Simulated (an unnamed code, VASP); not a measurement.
**Bi2Te3 in VASP and in the unnamed code**

```xyz
5
Lattice="2.2344 1.2900 9.8567 -2.2344 1.2900 9.8567 0.0000 -2.5801 9.8567" Properties=species:S:1:pos:R:3 pbc="T T T"
Bi    0.0000    0.0000   23.9419
Bi    0.0000    0.0000   11.8378
Te    0.0000    0.0000   17.8899
Te    0.0000    0.0000    6.0201
Te    0.0000    0.0000    0.1896
```

Alike in both runs: functional PBE; k mesh 9 × 9 × 9; occupations gaussian, width 0.1 eV; no spin polarisation.

The unnamed code relaxed the structure, and its values are those at the end. VASP's run is a single point on that final structure, the one shown.

|  | VASP | unnamed code |
| --- | --- | --- |
| version | VASP 6.6.1 | unnamed code |
| potentials or method | VASP PAW PBE potentials, release 64 (Bi_d, Te) | scalar-relativistic, plane waves, PAW |
| plane-wave cutoff (eV) | 520 | 420 |
| valence electrons in the cell | 48 | 78 |

|  | VASP | unnamed code | unnamed code less VASP |
| --- | --- | --- | --- |
| gap on the k mesh at the Fermi level (eV) | none | none | - |
| pressure (GPa) | -0.1 | 0.0 | +0.05 |

A gap of «none» marks a metal or a gap that the smearing closes. VASP's potentials hold 48 valence electrons a cell and the unnamed code's 78, so a difference there can come from the potentials and not from the codes.

Spin-orbit coupling is off throughout.

Run times:

|  | VASP | unnamed code |
| --- | --- | --- |
| wall time | not given | 125 s |
| run on | 1 core | 8 threads |
| processor | Intel Xeon Platinum 8259CL (Skylake/Cascade Lake) | AMD EPYC (Zen 3) |
| launch command | `mpirun -np 1 vasp_std > vasp.out` | `dft run input.yaml --threads 8 --pin off --max-ram 15360MiB --backend cpu --events-out ev --progress --plain --runs-dir out` |

Each time is that of a single run on a shared host, so it is rough. The unnamed code's time covers its whole relaxation, of 6 steps. The unnamed code was a development build. These times show the scale of the cost.
